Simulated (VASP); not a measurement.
# ZnGa30O48 (a cell with a defect) in VASP: single point with PBE

Aim: the single point of ZnGa30O48 (a cell with a defect) with PBE.

All numbers are computed with VASP 6.6.1; they aren't measurements. Logs are shortened: lines on timing, memory, paths and dates and some standing lists are left out, and cuts for length are marked.

## 1. The cell of the first run

The cell holds a defect, 79 atoms: a = 10.798 Å, b = 10.798 Å, c = 10.798 Å, α = 55.86°, β = 55.86°, γ = 55.86°.

## 2. Single point, PBE

File INCAR:

```
SYSTEM = ZnGa30O48
PREC = Accurate
ENCUT = 520
EDIFF = 1E-6
ISMEAR = -1
SIGMA = 0.01
LREAL = Auto
LASPH = .TRUE.
NELM = 120
ALGO = Normal
ISIF = 2
LWAVE = .FALSE.
LCHARG = .FALSE.
GGA = PE
NELECT = 694.0
NBANDS = 390
GGA_COMPAT = .FALSE.
```

File KPOINTS:

```
regular mesh
0
G
  1 1 1
  0 0 0
```

File POSCAR:

```
ZnGa30O48
1.0
    5.0579508900      2.9202093400      9.0826160100
   -5.0579508900      2.9202093400      9.0826160100
    0.0000000000     -5.8404185800      9.0826160400
Ga O Zn
30 48 1
Direct
    0.4280460149      0.4279477538      0.4280539081
    0.3212798325      0.3214368131      0.3213232281
    0.0721500790      0.0724656218      0.0725319794
    0.1772946661      0.1771135651      0.1775446764
    0.4271520573      0.4239347465      0.9226454508
    0.3240086880      0.3234197143      0.8186456847
    0.0716157644      0.0724364524      0.5732961744
    0.1773859375      0.1776852682      0.6767537630
    0.4236432441      0.9228768379      0.4270509871
    0.3237210091      0.8183278280      0.3239417955
    0.0725747951      0.5728928202      0.0717562540
    0.1780066557      0.6767821589      0.1770981422
    0.4310475396      0.9262150599      0.9257144579
    0.3270153166      0.8257621520      0.8224793248
    0.0647999778      0.5769016285      0.5700851709
    0.1848891953      0.6793930081      0.6728373847
    0.9231354726      0.4271656511      0.4236816110
    0.8184948603      0.3240096321      0.3237804387
    0.5730146497      0.0719902121      0.0723013626
    0.6763931997      0.1772981996      0.1780311776
    0.9257370602      0.4313404054      0.9260590172
    0.8227048194      0.3268425514      0.8260418158
    0.5702577345      0.0646626712      0.5768193585
    0.6728986093      0.1850253472      0.6794063638
    0.9258911264      0.9256973721      0.4312398149
    0.8260256727      0.8225175326      0.3266259497
    0.5768362932      0.5703471041      0.0647980391
    0.6795986920      0.6728192668      0.1849281075
    0.9283961362      0.9282223504      0.9284541119
    0.8216522795      0.8217220706      0.8216796554
    0.3728835941      0.2187749408      0.0338523304
    0.2190103080      0.0338173276      0.3731308969
    0.0338276920      0.3729009723      0.2189628751
    0.1257259434      0.2760700287      0.4713556593
    0.4715039551      0.1259404971      0.2758630820
    0.2759175635      0.4714752155      0.1256872883
    0.3744498200      0.2234594256      0.5259095939
    0.2158452436      0.0309144247      0.8768811376
    0.0346876359      0.3732445015      0.7228966862
    0.1247593170      0.2774929075      0.9722405381
    0.4701873690      0.1248135135      0.7795278835
    0.2756761193      0.4751972341      0.6224920919
    0.3732689312      0.7230817385      0.0348107696
    0.2235682609      0.5259329998      0.3742869714
    0.0306794752      0.8767064717      0.2159458093
    0.1247701246      0.7795939993      0.4700485973
    0.4753032136      0.6224029020      0.2757411355
    0.2774172963      0.9722192184      0.1249628279
    0.3662086073      0.7363579110      0.5171870823
    0.2149917595      0.5266776644      0.8764186862
    0.0261891799      0.8751588701      0.7237929844
    0.1240019876      0.7782594274      0.9737833228
    0.4432304273      0.6247804304      0.8066307607
    0.2755004502      0.9741831928      0.6248865208
    0.8766074568      0.2158135755      0.0307514092
    0.7233038039      0.0351456791      0.3731198773
    0.5259226857      0.3745566451      0.2234749333
    0.6224271616      0.2759018517      0.4753213724
    0.9725668350      0.1248292643      0.2771658087
    0.7796048730      0.4701232204      0.1249615316
    0.8765740251      0.2145199496      0.5263925477
    0.7237916885      0.0262240219      0.8752401583
    0.5170615683      0.3661170422      0.7365943670
    0.6248124212      0.2755411375      0.9741554982
    0.9738422726      0.1237618560      0.7781976182
    0.8061540156      0.4419517843      0.6253194294
    0.8753944992      0.7237566093      0.0261780900
    0.7364266587      0.5174777159      0.3662546163
    0.5267522893      0.8764763254      0.2149344759
    0.6244471819      0.8076393521      0.4434688091
    0.9741795333      0.6248532867      0.2755397672
    0.7783039045      0.9736300398      0.1239825292
    0.8834085414      0.7322443612      0.5132705225
    0.7325157588      0.5133499297      0.8835244511
    0.5131064861      0.8835737051      0.7325915909
    0.6272327012      0.7744642612      0.9739888474
    0.9740102241      0.6272668416      0.7744226174
    0.7743910387      0.9737701987      0.6272702415
    0.6253028954      0.6246437352      0.6246284877
```

Potentials or basis: VASP PAW PBE potentials, release 64 (Ga_d, O, Zn).

The run is started by

```bash
cat potpaw_PBE.64/Ga_d/POTCAR potpaw_PBE.64/O/POTCAR potpaw_PBE.64/Zn/POTCAR > POTCAR
mpirun -np 1 vasp_gam > vasp.out
```

OUTCAR:

```text
SYSTEM = ZnGa30O48
   PREC = Accurate
   ENCUT = 520
   EDIFF = 1E-6
   ISMEAR = -1
   LREAL = Auto
   LASPH = .TRUE.
   NELM = 120
   ISIF = 2
   GGA = PE
   NELECT = 694.0

 ion  position               nearest neighbor table
   1  0.428  0.428  0.428-  58 1.94  42 1.94  47 1.94  57 2.11  37 2.11  44 2.11   2 2.91
   2  0.321  0.321  0.321-  34 1.94  35 1.94  36 1.94  44 2.11  37 2.11  57 2.11   1 2.91
   3  0.072  0.072  0.073-  55 1.92  38 1.92  45 1.92  59 2.10  40 2.10  48 2.11   4 2.86
   4  0.177  0.177  0.178-  32 1.92  31 1.92  33 1.92  59 2.10  48 2.10  40 2.11   3 2.86
   5  0.427  0.424  0.923-  53 1.85  63 1.98  64 1.98  36 2.01  31 2.09  50 2.13   6 2.79
   6  0.324  0.323  0.819-  41 1.93  42 1.96  63 1.97  40 1.97  50 2.10  31 2.17   5 2.79
   7  0.072  0.072  0.573-  61 1.94  32 1.95  51 1.95  54 2.09  34 2.10  65 2.10   8 2.86
   8  0.177  0.178  0.677-  39 1.94  38 1.94  37 1.95  54 2.09  65 2.09  34 2.11   7 2.86
   9  0.424  0.923  0.427-  70 1.85  49 1.98  54 1.98  35 2.01  32 2.08  69 2.13  10 2.79
  10  0.324  0.818  0.324-  46 1.93  47 1.95  48 1.97  49 1.97  69 2.10  32 2.18   9 2.79
  11  0.073  0.573  0.072-  50 1.93  33 1.94  67 1.95  71 2.09  36 2.09  52 2.11  12 2.86
  12  0.178  0.677  0.177-  43 1.93  45 1.94  44 1.95  71 2.09  52 2.09  36 2.11  11 2.86
  13  0.431  0.926  0.926-  41 1.93  76 1.96  75 1.97  48 1.97  43 2.10  38 2.17  14 2.79
  14  0.327  0.826  0.822-  53 1.85  75 1.98  54 1.98  52 2.01  38 2.09  43 2.13  13 2.79
  15  0.065  0.577  0.570-  73 1.88  39 1.95  44 1.97  77 2.11  46 2.13  42 2.16  25 2.92
  16  0.185  0.679  0.673-  49 1.88  50 1.95  51 1.97  42 2.11  46 2.13  77 2.16
  17  0.923  0.427  0.424-  66 1.85  71 1.98  68 1.98  34 2.01  33 2.09  61 2.14  18 2.79
  18  0.818  0.324  0.324-  60 1.93  58 1.95  68 1.98  59 1.98  61 2.09  33 2.17  17 2.79  28 2.92

  19  0.573  0.072  0.072-  69 1.94  31 1.94  62 1.95  64 2.09  35 2.09  72 2.11  20 2.86
  20  0.676  0.177  0.178-  56 1.94  55 1.95  57 1.95  64 2.09  72 2.10  35 2.10  19 2.86
  21  0.926  0.431  0.926-  60 1.93  77 1.95  40 1.97  74 1.97  39 2.10  55 2.18  22 2.79
  22  0.823  0.327  0.826-  66 1.85  74 1.98  64 1.98  65 2.01  55 2.09  39 2.13  21 2.79
  23  0.570  0.065  0.577-  75 1.88  56 1.95  37 1.97  78 2.11  41 2.13  58 2.16
  24  0.673  0.185  0.679-  63 1.88  61 1.95  62 1.97  58 2.11  41 2.13  78 2.16
  25  0.926  0.926  0.431-  46 1.93  78 1.95  73 1.98  59 1.98  56 2.09  45 2.17  26 2.79  15 2.92

  26  0.826  0.823  0.327-  70 1.85  73 1.98  71 1.98  72 2.01  45 2.09  56 2.14  25 2.79
  27  0.577  0.570  0.065-  74 1.88  43 1.95  57 1.97  76 2.11  60 2.13  47 2.16
  28  0.680  0.673  0.185-  68 1.88  69 1.95  67 1.97  47 2.11  60 2.13  76 2.16  18 2.92
  29  0.928  0.928  0.928-  72 1.94  52 1.94  65 1.94  67 2.11  62 2.11  51 2.11  30 2.91
  30  0.822  0.822  0.822-  78 1.94  76 1.94  77 1.94  51 2.11  62 2.11  67 2.11  29 2.91
  31  0.373  0.219  0.034-   4 1.92  19 1.94   5 2.09   6 2.17
  32  0.219  0.034  0.373-   4 1.92   7 1.95   9 2.08  10 2.18
  33  0.034  0.373  0.219-   4 1.92  11 1.94  17 2.09  18 2.17
  34  0.126  0.276  0.471-   2 1.94  17 2.01   7 2.10   8 2.11
  35  0.472  0.126  0.276-   2 1.94   9 2.01  19 2.09  20 2.10
  36  0.276  0.471  0.126-   2 1.94   5 2.01  11 2.09  12 2.11
[... 29 lines left out ...]
  66  0.806  0.442  0.625-  79 1.84  22 1.85  17 1.85
  67  0.875  0.724  0.026-  11 1.95  28 1.97  29 2.11  30 2.11
  68  0.736  0.517  0.366-  28 1.88  18 1.98  17 1.98
  69  0.527  0.876  0.215-  19 1.94  28 1.95  10 2.10   9 2.13
  70  0.624  0.808  0.443-  79 1.84   9 1.85  26 1.85
  71  0.974  0.625  0.276-  17 1.98  26 1.98  11 2.09  12 2.09
  72  0.778  0.974  0.124-  29 1.94  26 2.01  20 2.10  19 2.11
  73  0.883  0.732  0.513-  15 1.88  25 1.98  26 1.98
  74  0.733  0.513  0.884-  27 1.88  21 1.97  22 1.98
  75  0.513  0.884  0.733-  23 1.88  13 1.97  14 1.98
  76  0.627  0.774  0.974-  30 1.94  13 1.96  27 2.11  28 2.16
  77  0.974  0.627  0.774-  30 1.94  21 1.95  15 2.11  16 2.16
  78  0.774  0.974  0.627-  30 1.94  25 1.95  23 2.11  24 2.16
  79  0.625  0.625  0.625-  66 1.84  53 1.84  70 1.84

  LATTYP: Found a trigonal (rhomboedric) cell.
 ALAT       =    10.7983518826
 COS(alpha) =     0.5612023825

  Lattice vectors:

 A1 = (   5.0579508900,   2.9202093400,   9.0826160100)
 A2 = (  -5.0579508900,   2.9202093400,   9.0826160100)
 A3 = (   0.0000000000,  -5.8404185800,   9.0826160400)

Analysis of symmetry for initial positions (statically):
=====================================================================
 Subroutine PRICEL returns:
 Original cell was already a primitive cell.

 Routine SETGRP: Setting up the symmetry group for a
[... 236 lines left out ...]
   dimension x,y,z NGXF=   160 NGYF=  160 NGZF=  160
   ions per type =              30  48   1
   NGX,Y,Z   is equivalent  to a cutoff of  12.32, 12.32, 12.32 a.u.
   NGXF,Y,Z  is equivalent  to a cutoff of  24.63, 24.63, 24.63 a.u.
 SYSTEM =  ZnGa30O48
   PREC   = accura    normal or accurate (medium, high low for compatibility)
   ISTART =      0    job   : 0-new  1-cont  2-samecut
   ICHARG =      2    charge: 1-file 2-atom 10-const
   ISPIN  =      1    spin polarized calculation?
   LNONCOLLINEAR =      F non collinear calculations
   LSORBIT =      F    spin-orbit coupling
   LASPH  =      T    aspherical Exc in radial PAW
   ENCUT  =  520.0 eV  38.22 Ry    6.18 a.u.  20.08 20.08 20.08*2*pi/ulx,y,z
   NELM   =    120;   NELMIN=  2; NELMDL= -5     # of ELM steps
   EDIFF  = 0.1E-05   stopping-criterion for ELM
   LREAL  =      T    real-space projection
   EDIFFG = 0.1E-04   stopping-criterion for IOM
   NSW    =      0    number of steps for IOM
   IBRION =     -1    ionic relax: 0-MD 1-quasi-New 2-CG
   NFREE  =      0    steps in history (QN), initial steepest desc. (CG)
   ISIF   =      2    stress and relaxation
   ISYM   =      2    0-nonsym 1-usesym 2-fastsym
   POTIM  = 0.5000    time-step for ionic-motion
   TEBEG  =    0.0;   TEEND  =   0.0 temperature during run
   PSTRESS=    0.0 pullay stress
   NELECT =     694.0000    total number of electrons
   NUPDOWN=      -1.0000    fix difference up-down
   EMIN   =  10.00;   EMAX   =-10.00  energy-range for DOS
   EFERMI =   0.00;   METHOD = LEGACY
   ISMEAR =    -1;   SIGMA  =   0.01  broadening in eV -4-tet -1-fermi 0-gaus
   EFERMI_NEDOS =   21; number of points for ismear=-14 and -15
   IALGO  =     38    algorithm
   IMIX   =      4    mixing-type and parameters
     AMIX     =   0.40;   BMIX     =  1.00
     AMIX_MAG =   1.60;   BMIX_MAG =  1.00
  volume/ion in A,a.u.               =      10.19        68.76
  Fermi-wavevector in a.u.,A,eV,Ry     =   1.558156  2.944489 33.032925  2.427851
  Thomas-Fermi vector in A             =   2.661702
   LORBIT       =      0    0 simple, 1 ext, 2 COOP (PROOUT), +10 PAW based schemes
   GGA     = PE    functional components
   LHFCALC =     F    Hartree Fock is set to
   AEXX    =    0.0000 exact exchange contribution
   IVDW    =     0    specifies the selected vdW correction
   LEPSILON=     F    determine dielectric tensor
   LRPA    =     F    only Hartree local field effects (RPA)
 non-spin polarized calculation
  energy-cutoff  :      520.00
  volume of cell :      804.92
 maximum number of plane-waves:     10826
   NGX = 41   NGY = 41   NGZ = 41

 number of electron     694.0000055 magnetization

 Free energy of the ion-electron system (eV)
  ---------------------------------------------------
  ext. energy  EPLUGINS =         0.00000000
  ---------------------------------------------------
  free energy    TOTEN  =      -440.13972705 eV

  energy without entropy =     -440.13972705  energy(sigma->0) =     -440.13972705

 E-fermi :   4.5107     XC(G=0): -11.8684

 val. band max:        4.2501028530   @ k =   0.0000   0.0000   0.0000
 cond. band min:       6.3767605488   @ k =   0.0000   0.0000   0.0000
 fundamental gap:      2.1266576959
 Fermi energy:         4.5107170083

 k-point     1 :       0.0000    0.0000    0.0000
  band No.  band energies     occupation
      1     -14.9424      2.00000
      2     -14.1800      2.00000
      3     -14.1624      2.00000
      4     -14.1146      2.00000
      5     -14.0951      2.00000
      6     -14.0925      2.00000
[... 351 lines left out ...]
    358       9.9868      0.00000
    359      10.0641      0.00000
 [bands above 359 left out]

------------------------ aborting loop because EDIFF is reached ----------------------------------------

  FORCE on cell =-STRESS in cart. coord.  units (eV):
  Direction    XX          YY          ZZ          XY          YZ          ZX
  --------------------------------------------------------------------------------------
  -------------------------------------------------------------------------------------
  Total       59.3043705     59.2452454     54.8737897      0.0228233      0.0341288     -0.0783713
  in kB      118.0446990    117.9270111    109.2256765      0.0454296      0.0679331     -0.1559972
  external PRESSURE =     115.0657955 kB  Pullay stress =       0.0000000 kB

 VOLUME and BASIS-vectors are now :
 -----------------------------------------------------------------------------
  energy-cutoff  :      520.00
  volume of cell :      804.92
      direct lattice vectors                 reciprocal lattice vectors
     5.057950890  2.920209340  9.082616010     0.098854262  0.057073535  0.036700146
    -5.057950890  2.920209340  9.082616010    -0.098854262  0.057073535  0.036700146
     0.000000000 -5.840418580  9.082616040     0.000000000 -0.114147069  0.036700146

 POSITION                                       TOTAL-FORCE (eV/Angst)
 -----------------------------------------------------------------------------------
      0.00050     -0.00033     11.66251        -0.001342      0.001473      0.008029
     -0.00079      0.00020      8.75600        -0.000153      0.005296     -0.026322
     -0.00160     -0.00131      1.97227         0.002546      0.006446     -0.020077
      0.00092     -0.00199      4.83152        -0.002037      0.004546      0.020548
      0.01627     -2.90328     16.11013         0.004163      0.025634      0.033087
      0.00298     -2.89061     13.31579        -0.019781      0.002823     -0.007988
[... 71 lines left out ...]
     -1.00845      1.44148     21.57513        -0.022959      0.004191      0.019004
      0.00333      0.00201     17.02605        -0.037737      0.021558      0.000496
 -----------------------------------------------------------------------------------
    total drift:                               -0.005950      0.006986      0.004894

  FREE ENERGIE OF THE ION-ELECTRON SYSTEM (eV)
  ---------------------------------------------------
  free  energy   TOTEN  =      -440.1397270523 eV

  energy  without entropy=     -440.1397270523  energy(sigma->0) =     -440.13972705
```

Wall time 28 min (1 thread of Intel Xeon 8259CL, shared host); peak memory 1 GiB.

Results:

```
Free energy   : -440.1397 eV
Largest force : 0.097 eV/Å
```

Forces on the atoms (eV/Å):
```
Ga  -0.001  0.001  0.008
Ga   0.000  0.005 -0.026
Ga   0.003  0.006 -0.020
Ga  -0.002  0.005  0.021
Ga   0.004  0.026  0.033
Ga  -0.020  0.003 -0.008
Ga   0.009  0.007 -0.018
Ga  -0.011  0.004  0.012
Ga   0.043 -0.012  0.048
Ga  -0.003  0.003  0.000
Ga  -0.004  0.004 -0.007
Ga   0.004 -0.007  0.005
Ga   0.012 -0.012  0.007
Ga   0.027  0.016 -0.025
Ga   0.004 -0.019 -0.013
Ga   0.014 -0.003  0.015
Ga  -0.036 -0.038  0.015
Ga   0.009  0.002 -0.009
Ga   0.009 -0.007 -0.014
Ga   0.007  0.010  0.017
Ga   0.007  0.003  0.001
Ga  -0.029  0.020 -0.049
Ga   0.011  0.004 -0.005
Ga  -0.002  0.006  0.006
Ga  -0.003  0.008  0.009
Ga  -0.022 -0.051 -0.025
Ga  -0.005  0.008 -0.013
Ga  -0.020 -0.004  0.011
Ga  -0.003  0.005  0.024
Ga  -0.001  0.002 -0.009
O   -0.006 -0.005  0.005
O   -0.009  0.002 -0.010
O    0.002  0.004  0.001
O   -0.002  0.003  0.002
O   -0.006 -0.016 -0.008
O    0.015  0.001  0.002
O    0.001  0.006  0.006
O    0.000 -0.007 -0.011
O    0.019 -0.003  0.006
O   -0.003  0.009  0.002
O    0.002  0.008  0.000
O   -0.018 -0.001 -0.014
O   -0.015 -0.013 -0.001
O    0.000 -0.008  0.008
O    0.000  0.014  0.003
O    0.008 -0.006  0.000
O    0.008  0.017 -0.011
O    0.010  0.001 -0.001
O    0.032 -0.020  0.028
O   -0.008 -0.021 -0.008
O    0.000 -0.006  0.001
O   -0.004  0.014 -0.001
O   -0.045 -0.061  0.003
O    0.006 -0.003  0.003
O    0.005 -0.003  0.008
O   -0.010  0.012 -0.015
O   -0.004 -0.005  0.001
O    0.015 -0.017 -0.017
O   -0.014 -0.024  0.000
O   -0.005  0.004 -0.002
O    0.011  0.002  0.018
O    0.008  0.007 -0.005
O    0.003  0.045  0.027
O   -0.003  0.004  0.005
O   -0.009 -0.016  0.007
O    0.095  0.014  0.012
O   -0.006  0.000 -0.006
O   -0.014 -0.022  0.030
O   -0.012  0.015 -0.003
O   -0.018  0.049 -0.013
O    0.000 -0.005 -0.001
O    0.007  0.004 -0.002
O   -0.002 -0.032 -0.022
O   -0.026  0.022 -0.031
O    0.037  0.018 -0.031
O    0.006 -0.019  0.017
O    0.010  0.015  0.010
O   -0.023  0.004  0.019
Zn  -0.038  0.022  0.000
```

Caveat: the k points lie up to 0.75 Å⁻¹ apart; the cell carries a net charge on a neutralising background, which shifts energy and pressure; the cell is charged against a uniform background, so pressure and absolute levels hang on convention.
